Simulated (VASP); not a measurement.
# MgB2 (P6/mmm) in VASP: further runs

The runs below take MgB2 through relaxation of shape and atoms at fixed volume, single point, with PBE.

Everything below comes from runs of VASP 6.6.1. Logs are shortened: lines on timing, memory, paths and dates and some standing lists are left out, and cuts for length are marked.

## Step 1: The cell of the first run

It takes space group P6/mmm (No. 191, hexagonal). Conventional cell: a = 3.085 Å, b = 3.085 Å, c = 3.523 Å, α = 90.00°, β = 90.00°, γ = 120.00°. Within 3.3 Å of Mg (site symmetry 6/mmm) lie 12 B at 2.51 Å and 6 Mg at 3.08 to 3.09 Å. Within 2.4 Å of B (site symmetry -6m2) lie 3 B at 1.78 Å.

## Step 2: Relaxation of shape and atoms at fixed volume, PBE

INCAR

```
SYSTEM = MgB2
PREC     = Accurate       ! precision mode
ENCUT    = 600            ! plane-wave cutoff, eV
EDIFF    = 1E-7           ! SCF threshold, eV
ISMEAR   = 1              ! smearing method
SIGMA    = 0.1            ! smearing width, eV
LREAL    = .False.        ! projectors in reciprocal space
LASPH    = .True.         ! aspherical terms in the spheres
NELM     = 120            ! most SCF steps
ALGO     = Normal         ! electronic algorithm
ISIF     = 4              ! what is computed and relaxed
LWAVE    = .False.        ! write WAVECAR
LCHARG   = .False.        ! write CHGCAR
GGA      = PE             ! functional
IBRION   = 2              ! ionic algorithm
NSW      = 80             ! ionic steps
EDIFFG   = -0.03          ! ionic threshold
GGA_COMPAT= .False.      
NELMIN   = 4
```

KPOINTS

```
Automatic mesh
0
Gamma
  9 9 7
  0 0 0
```

POSCAR

```
MgB2
1.0
    3.0850000000      0.0000000000      0.0000000000
   -1.5425000000      2.6716883707      0.0000000000
    0.0000000000      0.0000000000      3.5230000000
Mg B
1 2
Direct
    0.0000000000      0.0000000000      0.0000000000
    0.3333333333      0.6666666667      0.5000000000
    0.6666666667      0.3333333333      0.5000000000
```

Potentials or basis: VASP PAW PBE potentials, release 64 (Mg, B).

Command:

```sh
$ cat potpaw_PBE.64/Mg/POTCAR potpaw_PBE.64/B/POTCAR > POTCAR
$ mpirun -np 1 vasp_std > vasp.out
```

OUTCAR:

```text
SYSTEM = MgB2
   PREC = Accurate
   ENCUT = 600
   EDIFF = 1E-7
   ISMEAR = 1
   LREAL = .False.
   LASPH = .True.
   NELM = 120
   ISIF = 4
   GGA = PE
   IBRION = 2
   NSW = 80
   EDIFFG = -0.03
   NELMIN = 4

 ion  position               nearest neighbor table
   1  0.000  0.000  0.000-   2 2.51   3 2.51   2 2.51   3 2.51   3 2.51   3 2.51   2 2.51   2 2.51
                             3 2.51   3 2.51   2 2.51   2 2.51
   2  0.333  0.667  0.500-   3 1.78   3 1.78   3 1.78   1 2.51   1 2.51   1 2.51   1 2.51   1 2.51
                             1 2.51
   3  0.667  0.333  0.500-   2 1.78   2 1.78   2 1.78   1 2.51   1 2.51   1 2.51   1 2.51   1 2.51
                             1 2.51

  LATTYP: Found a hexagonal cell.
 ALAT       =     3.0850000000
 C/A-ratio  =     1.1419773096

  Lattice vectors:

 A1 = (   3.0850000000,   0.0000000000,   0.0000000000)
 A2 = (  -1.5425000000,   2.6716883707,   0.0000000000)
 A3 = (   0.0000000000,   0.0000000000,   3.5230000000)

Analysis of symmetry for initial positions (statically):
=====================================================================
 Subroutine PRICEL returns:
 Original cell was already a primitive cell.

 Routine SETGRP: Setting up the symmetry group for a
 hexagonal supercell.

 Subroutine GETGRP returns: Found 24 space group operations
 (whereof 24 operations were pure point group operations)
 out of a pool of 24 trial point group operations.

The static configuration has the point symmetry D_6h.

Analysis of symmetry for dynamics (positions and initial velocities):
=====================================================================
 Subroutine PRICEL returns:
 Original cell was already a primitive cell.

 Routine SETGRP: Setting up the symmetry group for a
 hexagonal supercell.

 Subroutine GETGRP returns: Found 24 space group operations
 (whereof 24 operations were pure point group operations)
 out of a pool of 24 trial point group operations.

The dynamic configuration has the point symmetry D_6h.

 Subroutine INISYM returns: Found 24 space group operations
 (whereof 24 operations are pure point group operations),
 and found     1 'primitive' translations

----------------------------------------------------------------------------------------

[... 153 lines left out ...]
  in kB      -19.8453153    -19.8453153      2.6926584      0.0000000     -0.0000000     -0.0000000
  external PRESSURE =     -12.3326574 kB  Pullay stress =       0.0000000 kB

 VOLUME and BASIS-vectors are now :
 -----------------------------------------------------------------------------
  energy-cutoff  :      600.00
  volume of cell :       29.04
      direct lattice vectors                 reciprocal lattice vectors
     3.085000000  0.000000000  0.000000000     0.324149109  0.187147575  0.000000000
    -1.542500000  2.671688371  0.000000000     0.000000000  0.374295150  0.000000000
     0.000000000  0.000000000  3.523000000     0.000000000  0.000000000  0.283848992

 POSITION                                       TOTAL-FORCE (eV/Angst)
 -----------------------------------------------------------------------------------
      0.00000      0.00000      0.00000        -0.000000      0.000000      0.000000
     -0.00000      1.78113      1.76150        -0.000000      0.000000     -0.000000
      1.54250      0.89056      1.76150         0.000000     -0.000000      0.000000
 -----------------------------------------------------------------------------------
    total drift:                                0.000000      0.000000     -0.000000

  FREE ENERGIE OF THE ION-ELECTRON SYSTEM (eV)
  ---------------------------------------------------
  free  energy   TOTEN  =       -15.3262546806 eV

  energy  without entropy=      -15.3258511363  energy(sigma->0) =      -15.32612017

--------------------------------------- Ionic step        2  -------------------------------------------

 number of electron       8.0000000 magnetization

 Free energy of the ion-electron system (eV)
  ---------------------------------------------------
  ext. energy  EPLUGINS =         0.00000000
  ---------------------------------------------------
  free energy    TOTEN  =       -15.32728974 eV

  energy without entropy =      -15.32700051  energy(sigma->0) =      -15.32719333

 E-fermi :   5.2802     XC(G=0): -10.9070

 val. band max:        5.2563323802   @ k =   0.1111  -0.0000   0.1429
 cond. band min:       5.3997381892   @ k =   0.1111  -0.0000   0.2857
 fundamental gap:      0.1434058090
 Fermi energy:         5.2801986010

 k-point     1 :       0.0000    0.0000    0.0000
  band No.  band energies     occupation
      1      -7.1461      2.00000
      2       2.2683      2.00000
      3       5.6700     -0.00000
      4       5.6700     -0.00000
      5       6.8090     -0.00000
      6      11.6410      0.00000
      7      11.6410      0.00000
      8      13.4509      0.00000
[... 243 lines left out ...]
 k-point    24 :       0.3333    0.3333    0.1429
  band No.  band energies     occupation
      1      -1.8445      2.00000
      2      -1.8445      2.00000
      3      -0.4517      2.00000
      4       6.0122     -0.00000
      5       6.0122     -0.00000
      6      11.8745      0.00000
      7      12.7374      0.00000
      8      12.7374      0.00000

 [... further k-points ...]
[... 5 lines left out ...]
  --------------------------------------------------------------------------------------
  -------------------------------------------------------------------------------------
  Total       -0.1939324     -0.1939324     -0.1376943      0.0000000     -0.0000000      0.0000000
  in kB      -10.7005826    -10.7005826     -7.5975401      0.0000000     -0.0000000      0.0000000
  external PRESSURE =      -9.6662351 kB  Pullay stress =       0.0000000 kB

 VOLUME and BASIS-vectors are now :
 -----------------------------------------------------------------------------
  energy-cutoff  :      600.00
  volume of cell :       29.04
      direct lattice vectors                 reciprocal lattice vectors
     3.078260103 -0.000000000 -0.000000000     0.324858838  0.187557338  0.000000000
    -1.539130051  2.665851448  0.000000000     0.000000000  0.375114675  0.000000000
    -0.000000000 -0.000000000  3.538444213     0.000000000 -0.000000000  0.282610079

 POSITION                                       TOTAL-FORCE (eV/Angst)
 -----------------------------------------------------------------------------------
      3.07826     -0.00000     -0.00000        -0.000000     -0.000000     -0.000000
     -0.00000      1.77723      1.76922         0.000000     -0.000000      0.000000
      1.53913      0.88862      1.76922        -0.000000      0.000000     -0.000000
 -----------------------------------------------------------------------------------
    total drift:                               -0.000000      0.000000     -0.000000

  FREE ENERGIE OF THE ION-ELECTRON SYSTEM (eV)
  ---------------------------------------------------
  free  energy   TOTEN  =       -15.3272897354 eV

  energy  without entropy=      -15.3270005088  energy(sigma->0) =      -15.32719333

 reached required accuracy - stopping structural energy minimisation
```

OSZICAR:

```text
N       E                     dE             d eps       ncg     rms          rms(c)
DAV:   1     0.921197344016E+01    0.92120E+01   -0.42353E+03   808   0.950E+02
DAV:   2    -0.166922663848E+02   -0.25904E+02   -0.24684E+02  1160   0.122E+02
DAV:   3    -0.169952783832E+02   -0.30301E+00   -0.30268E+00   952   0.159E+01
DAV:   4    -0.169956664668E+02   -0.38808E-03   -0.38808E-03  1200   0.554E-01
[... 11 lines left out ...]
DAV:   2    -0.153273651130E+02    0.46924E-03   -0.10895E-03  1088   0.217E-01    0.371E-02
DAV:   3    -0.153272917078E+02    0.73405E-04   -0.28410E-04   920   0.922E-02    0.909E-03
DAV:   4    -0.153272898952E+02    0.18126E-05   -0.12292E-05  1016   0.276E-02    0.186E-03
DAV:   5    -0.153272897083E+02    0.18694E-06   -0.82786E-07   944   0.548E-03    0.397E-04
DAV:   6    -0.153272897354E+02   -0.27103E-07   -0.16783E-08   640   0.122E-03
   2 F= -.15327290E+02 E0= -.15327193E+02  d E =-.103505E-02
```

CONTCAR:

```text
MgB2
   1.00000000000000
     3.0782601026724330   -0.0000000000000000   -0.0000000000000000
    -1.5391300513362165    2.6658514483950846    0.0000000000000000
    -0.0000000000000000   -0.0000000000000000    3.5384442133790164
  Mg              B
     1     2
Direct
     1.0000000000000000    0.0000000000000000    0.0000000000000000
     0.3333333332999970    0.6666666667000030    0.5000000000000000
     0.6666666667000030    0.3333333332999970    0.5000000000000000

  0.00000000E+00  0.00000000E+00  0.00000000E+00
  0.00000000E+00  0.00000000E+00  0.00000000E+00
  0.00000000E+00  0.00000000E+00  0.00000000E+00
```

Run time: 22 s. Hardware: 1 thread of Intel Xeon (Emerald Rapids), shared host; peak memory 0.16 GiB.

What came out:

| Item | Value |
| --- | --- |
| Free energy | -15.3273 eV |
| Energy gained by relaxing | 0.3 meV/atom |
| Ionic steps | 2 |
| Pressure after relaxing | -1.0 GPa |
| Band gap on the k mesh | zero (bands 4 and 5 overlap by 3.62 eV) |

Step by step:
| step | energy change (eV) | largest force (eV/Å) | pressure (GPa) | volume (Å³) |
| --- | --- | --- | --- | --- |
| 1 | 0.0000 | 0.0000 | -1.23 | 29.04 |
| 2 | -0.0010 | 0.0000 | -0.97 | 29.04 |

Final structure:
```
Mg B
1.0
     3.07826    0.00000    0.00000
    -1.53913    2.66585    0.00000
     0.00000    0.00000    3.53844
Mg B
1 2
Direct
  0.00000 0.00000 0.00000
  0.33333 0.66667 0.50000
  0.66667 0.33333 0.50000
```

## Step 3: Single point, PBE

INCAR

```
PREC     = Accurate       # precision mode
ENCUT    = 600            # plane-wave cutoff, eV
EDIFF    = 1E-6           # SCF threshold, eV
ISMEAR   = 1              # smearing method
SIGMA    = 0.1            # smearing width, eV
LREAL    = F              # projectors in reciprocal space
LASPH    = T              # aspherical terms in the spheres
NELM     = 120            # most SCF steps
ALGO     = Normal         # electronic algorithm
ISIF     = 2              # what is computed and relaxed
LWAVE    = F              # write WAVECAR
LCHARG   = F              # write CHGCAR
GGA      = PE             # functional
NBANDS   = 11             # bands
GGA_COMPAT= F
```

KPOINTS

```
regular mesh
0
Gamma
  9 9 7
```

POSCAR

```
MgB2
1.0
    3.0769215434      0.0000000000      0.0000000000
   -1.5384607717      2.6646922220      0.0000000000
    0.0000000000      0.0000000000      3.5415235558
Mg B
1 2
Direct
    0.0000000000      0.0000000000      0.0000000000
    0.3333333333      0.6666666667      0.5000000000
    0.6666666667      0.3333333333      0.5000000000
```

Potentials or basis: VASP PAW PBE potentials, release 64 (Mg, B).

Command:

```sh
$ cat potpaw_PBE.64/Mg/POTCAR potpaw_PBE.64/B/POTCAR > POTCAR
$ mpirun -np 1 vasp_std > vasp.out
```

Wall time 20 s (1 thread of AMD EPYC (Zen 3), shared host); peak memory 0.14 GiB.

Results (log left out):

| Item | Value |
| --- | --- |
| Free energy | -15.3273 eV |
| Pressure | -0.9 GPa |
| Band gap on the k mesh | zero (bands 4 and 5 overlap by 3.61 eV) |

Stress tensor (GPa, compression positive):
```
-0.87  0.00  0.00
 0.00 -0.87  0.00
 0.00  0.00 -0.99
```

Levels at points of the mesh, in eV from the Fermi level:
| k point | band 1 | band 2 | band 3 | band 4 | band 5 | band 6 | band 7 | band 8 |
| --- | --- | --- | --- | --- | --- | --- | --- | --- |
| (0.00, 0.00, 0.00) | -12.43 | -3.03 | 0.39 | 0.39 | 1.51 | 6.37 | 6.37 | 8.19 |

The gap in the log of VASP goes by the Fermi energy; the results here count the filled bands.